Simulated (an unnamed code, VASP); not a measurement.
# Cd3H2 in VASP and in the unnamed code

```
Cd H
1.0
     3.31790    0.00000    0.00000
    -1.65895    2.87338    0.00000
     0.00000    0.00000    8.77972
Cd H
3 2
Cartesian
  0.0000 0.0000 0.0000
  0.0000 1.9156 6.3472
  1.6589 0.9578 2.4325
  0.0000 1.9156 3.2866
  1.6589 0.9578 5.4931
```

Alike in both runs: functional PBE; k mesh 6 × 6 × 4; occupations gaussian, width 0.1 eV; no spin polarisation.

The unnamed code relaxed the structure, and its values are those at the end. VASP's run is a single point on that final structure, the one shown.

|  | VASP | unnamed code |
| --- | --- | --- |
| version | VASP 6.6.1 | unnamed code |
| potentials or method | VASP PAW PBE potentials, release 64 (Cd, H) | scalar-relativistic, plane waves, PAW |
| plane-wave cutoff (eV) | 520 | 420 |
| valence electrons in the cell | 38 | 62 |

VASP gave:

```
gap on the k mesh at the Fermi level (eV) : none
pressure (GPa)                            : 0.3
rms of the force components (eV/Å)        : 0.011
```

Question: What did the unnamed code give for the same quantities?

Answer: gap on the k mesh at the Fermi level (eV): none; pressure (GPa): 0.0; rms of the force components (eV/Å): 0.010.

A gap of «none» marks a metal or a gap that the smearing closes. With one functional, cell and mesh, what is left measures potentials, basis and numerics. VASP's potentials hold 38 valence electrons a cell and the unnamed code's 62, so a difference there can come from the potentials and not from the codes.

The k mesh is coarse, so the values compare programs but aren't converged.

Run times:

|  | VASP | unnamed code |
| --- | --- | --- |
| wall time | not given | 98 s |
| run on | 1 core | 1 thread |
| processor | Intel Xeon Platinum 8259CL (Skylake/Cascade Lake) | Arm Neoverse V2 |
| launch command | `mpirun -np 1 vasp_std > vasp.out` | `dft run input.yaml --threads 1 --pin off --max-ram 2560MiB --backend cpu --events-out ev --progress --plain --runs-dir out` |

Each run was timed once on a shared host, so it is rough. The unnamed code's time covers its whole relaxation, of 26 steps. The unnamed code was a development build.
